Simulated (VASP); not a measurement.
Input of a VASP 6.6.1 run:

File INCAR:

```
  PREC = Accurate
  ENCUT = 400
  EDIFF = 1E-6
  ISMEAR = 0
  SIGMA = 0.02
  LREAL = False
  LASPH = True
  NELM = 120
  ALGO = Normal
  ISIF = 2
  LWAVE = False
  LCHARG = True
  GGA = PE
  LELF = True
  LVHAR = True
  NBANDS = 48
  GGA_COMPAT = False
```

File KPOINTS:

```
regular mesh
0
Gamma
  2 2 2
```

Contents of POSCAR:

```
Si
1.0
    0.0000000000      5.4300000000      5.4300000000
    5.4300000000      0.0000000000      5.4300000000
    5.4300000000      5.4300000000      0.0000000000
Si
17
Direct
    0.0134525783     -0.0393413444      0.0127949355
    0.1219941068      0.1150314917      0.1219160221
   -0.0330010129      0.0012991713      0.5153682320
    0.1225010129      0.1147630755      0.6406476059
    0.0025334254      0.4860251381      0.0020660221
    0.1382418969      0.5859277164      0.1379800184
    0.0025656538      0.4857310313      0.5095052486
    0.1087874770      0.6285106814      0.6312804788
    0.5157606814      0.0018109576     -0.0329945672
    0.6414128913      0.1150250460      0.1219480663
    0.5167213628      0.0012823204      0.5154180479
    0.6033419890      0.1906841621      0.6030395948
    0.5097655617      0.4860165746      0.0020594843
    0.6317163904      0.6289057090      0.1080366483
    0.4754346225      0.5747209945      0.4747670350
    0.6317913444      0.6285025783      0.6312760589
    0.3294076427      1.0122988029      0.3292837017
```

Potentials or basis: VASP PAW PBE potentials, release 64 (Si).

Launch:

```sh
$ cat potpaw_PBE.64/Si/POTCAR > POTCAR
$ mpirun -np 1 vasp_std > vasp.out
```

Task: Estimate the pressure.

Result: 4.5 GPa.

Task: What does it give for the band gap on the k mesh?

Result: 0.04 eV.

Task: Estimate the largest force.

Result: 0.013 eV/Å.

Stress tensor (GPa, compression positive):
```
 4.54  0.29 -0.29
 0.29  4.54  0.30
-0.29  0.30  4.54
```

Caveat: the k points lie up to 0.50 Å⁻¹ apart.

Run time: the PBE single point behind this (17 atoms in its input) took 1.8 min on one MPI rank of Intel Xeon (Emerald Rapids). The host was shared with other jobs.
